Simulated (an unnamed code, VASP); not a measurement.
# SiC in VASP and in the unnamed code

```
Si C
1.0
    -1.43445    1.43445    2.02808
     1.43445   -1.43445    2.02808
     1.43445    1.43445   -2.02808
Si C
1 1
Cartesian
  0.0000 0.0000 2.0281
  0.0000 0.0000 0.0000
```

Alike in both runs: functional PBE; k mesh 26 × 26 × 26; occupations gaussian, width 0.1 eV; no spin polarisation.

The unnamed code relaxed the structure, and its values are those at the end. VASP's run is a single point on that final structure, the one shown.

|  | VASP | unnamed code |
| --- | --- | --- |
| version | VASP 6.6.1 | unnamed code |
| potentials or method | VASP PAW PBE potentials, release 64 (Si, C) | scalar-relativistic, plane waves, PAW |
| plane-wave cutoff (eV) | 520 | 420 |
| valence electrons in the cell | 8 | 8 |

|  | VASP | unnamed code | unnamed code less VASP |
| --- | --- | --- | --- |
| gap on the k mesh at the Fermi level (eV) | none | none | - |
| pressure (GPa) | 0.2 | 0.0 | -0.18 |

A gap of «none» marks a metal or a gap that the smearing closes. The functional is the same, so the differences come from potentials, cutoffs and numerics.

How long it took:

|  | VASP | unnamed code |
| --- | --- | --- |
| wall time | not given | 54 s |
| run on | 1 core | 1 thread |
| processor | Intel Xeon 6975P-C (Granite Rapids) | Arm Neoverse V2 |
| launch command | `mpirun -np 1 vasp_std > vasp.out` | `dft run input.yaml --threads 1 --pin off --max-ram 2560MiB --backend cpu --events-out ev --progress --plain --runs-dir out` |

Each time is that of a single run on a host shared with other jobs, which can slow it. The unnamed code's time covers its whole relaxation, of 5 steps. The unnamed code was a development build.
